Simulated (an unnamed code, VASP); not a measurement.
**Ag in VASP and in the unnamed code**

INCAR

```
SYSTEM = Ag
PREC     = Accurate       ! precision mode
ENCUT    = 500            ! plane-wave cutoff, eV
EDIFF    = 1E-6           ! SCF threshold, eV
ISMEAR   = 0              ! smearing method
SIGMA    = 0.15           ! smearing width, eV
LREAL    = .FALSE.        ! projectors in reciprocal space
LASPH    = .TRUE.         ! aspherical terms in the spheres
NELM     = 120            ! most SCF steps
ALGO     = Normal         ! electronic algorithm
ISIF     = 2              ! what is computed and relaxed
LWAVE    = .FALSE.        ! write WAVECAR
LCHARG   = .TRUE.         ! write CHGCAR
GGA      = PS             ! functional
LELF     = .TRUE.         ! ELF
LVHAR    = .TRUE.       
NBANDS   = 30             ! bands
GGA_COMPAT= .FALSE.
```

The input KPOINTS:

```
regular mesh
0
G
  20 14 12
  0 0 0
```

Contents of POSCAR:

```
Ag
1.0
   -2.8670626684      0.0000000000      0.0000000000
    0.0000000000      0.0000000000     -4.6907149289
    0.0000000000     -4.9658982101      0.0000000000
Ag
4
Direct
    0.5493262173      0.7500000000      0.1951451715
    0.0493262173      0.7500000000      0.6951451715
   -0.0493262173      0.2500000000      0.3048548285
    0.4506737827      0.2500000000      0.8048548285
```

Input for the unnamed code:

```yaml
crystal:
  lattice:
    - [-2.8670626684, 0.0, 0.0]
    - [0.0, 0.0, -4.6907149289]
    - [0.0, -4.9658982101, 0.0]
  atoms:
    - { symbol: Ag, position: [0.5493262173, 0.75, 0.1951451715] }
    - { symbol: Ag, position: [0.0493262173, 0.75, 0.6951451715] }
    - { symbol: Ag, position: [-0.0493262173, 0.25, 0.3048548285] }
    - { symbol: Ag, position: [0.4506737827, 0.25, 0.8048548285] }
basis:
  ecutwfc: 420
kpoints:
  mp_grid: { grid: [20, 14, 12] }
hamiltonian:
  xc: pbesol
scf:
  occupations: { method: gaussian, width: 0.15 }
output:
  forces: true
  stress: true
  eigenvalues: true
```

Change from the starting cell: mode 4 (70.8 1/cm) frozen in, largest displacement -0.200 Å.

Alike in both runs: task single point; functional PBEsol; k mesh 20 × 14 × 12; occupations gaussian, width 0.15 eV; no spin polarisation.

|  | VASP | unnamed code |
| --- | --- | --- |
| version | VASP 6.6.1 | unnamed code |
| potentials or method | VASP PAW PBE potentials, release 64 (Ag) | scalar-relativistic, plane waves, PAW |
| plane-wave cutoff (eV) | 500 | 420 |
| valence electrons in the cell | 44 | 76 |

VASP gave:

| Quantity | Value |
| --- | --- |
| gap on the k mesh at the Fermi level (eV) | none |
| pressure (GPa) | 1.4 |
| traceless stress, the component that is largest in VASP (GPa) | 3.87 |
| rms of the force components (eV/Å) | 0.324 |

Which values does the unnamed code return?

gap on the k mesh at the Fermi level (eV): none; pressure (GPa): 1.6; traceless stress, the component that is largest in VASP (GPa): 3.92; rms of the force components (eV/Å): 0.327.

VASP's potentials were made for PBE, not for PBEsol. Atom by atom the forces differ by 0.003 eV/Å (rms over components). A gap of «none» marks a metal or a gap that the smearing closes. VASP's potentials hold 44 valence electrons a cell and the unnamed code's 76, so a difference there can come from the potentials and not from the codes.

Time and hardware:

- unnamed code: 57 s of wall time on 2 threads of an Arm Neoverse V1, started by `dft run input.yaml --threads 2 --pin off --max-ram 5120MiB --backend cpu --events-out ev --progress --plain --runs-dir out`.

Each run was timed once on a shared host, so it is rough. A run may also have computed things that aren't shown. The unnamed code was a development build. These times show the scale of the cost.
